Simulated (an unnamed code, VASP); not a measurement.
**One calculation of Be, two programs**

File INCAR:

```
PREC = Accurate ; ENCUT = 600
EDIFF = 1E-6 ; ISMEAR = 0
SIGMA = 0.1 ; LREAL = F
LASPH = T ; NELM = 80
ALGO = Fast ; ISIF = 3
LWAVE = F ; LCHARG = F
GGA = PS ; IBRION = 2
NSW = 100 ; EDIFFG = -0.01
```

File KPOINTS:

```
regular mesh
0
Gamma
  30 30 30
```

POSCAR

```
Be
1.0
    0.0000000000      1.5730955712      1.5730955712
    1.5730955712      0.0000000000      1.5730955712
    1.5730955712      1.5730955712      0.0000000000
Be
1
Direct
    0.0000000000      0.0000000000      0.0000000000
```

Input for the unnamed code:

```yaml
crystal:
  lattice:
    - [0.0, 1.5730955712, 1.5730955712]
    - [1.5730955712, 0.0, 1.5730955712]
    - [1.5730955712, 1.5730955712, 0.0]
  atoms:
    - { symbol: Be, position: [0.0, 0.0, 0.0] }
basis:
  ecutwfc: 420
kpoints:
  mp_grid: { grid: [30, 30, 30] }
hamiltonian:
  xc: pbesol
scf:
  occupations: { method: gaussian, width: 0.1 }
output:
  forces: true
  stress: true
  eigenvalues: true
relax:
  adjacent_minimum: "off"
  f_tol: 0.01
  max_steps: 80
  cell: { stress_tol: 0.05 }
```

Alike in both runs: task relaxation of cell and atoms; functional PBEsol; k mesh 30 × 30 × 30; occupations gaussian, width 0.1 eV; no spin polarisation.

|  | VASP | unnamed code |
| --- | --- | --- |
| version | VASP 6.6.1 | unnamed code |
| potentials or method | VASP PAW PBE potentials, release 64 (Be), cutoff 600 eV | scalar-relativistic, plane waves, PAW |
| valence electrons in the cell | 2 | 2 |

The unnamed code gave:

| Item | Value |
| --- | --- |
| gap on the k mesh at the Fermi level, each at its own relaxed structure (eV) | none |
| relaxed volume (Å³/atom) | 7.79 |
| relaxed length of the cell vector where the two differ most (Å) | 2.225 |

Task: What did VASP give for the same quantities?

Result: gap on the k mesh at the Fermi level, each at its own relaxed structure (eV): none; relaxed volume (Å³/atom): 7.81; relaxed length of the cell vector where the two differ most (Å): 2.227.

VASP's potentials were made for PBE, not for PBEsol. A gap of «none» marks a metal or a gap that the smearing closes.
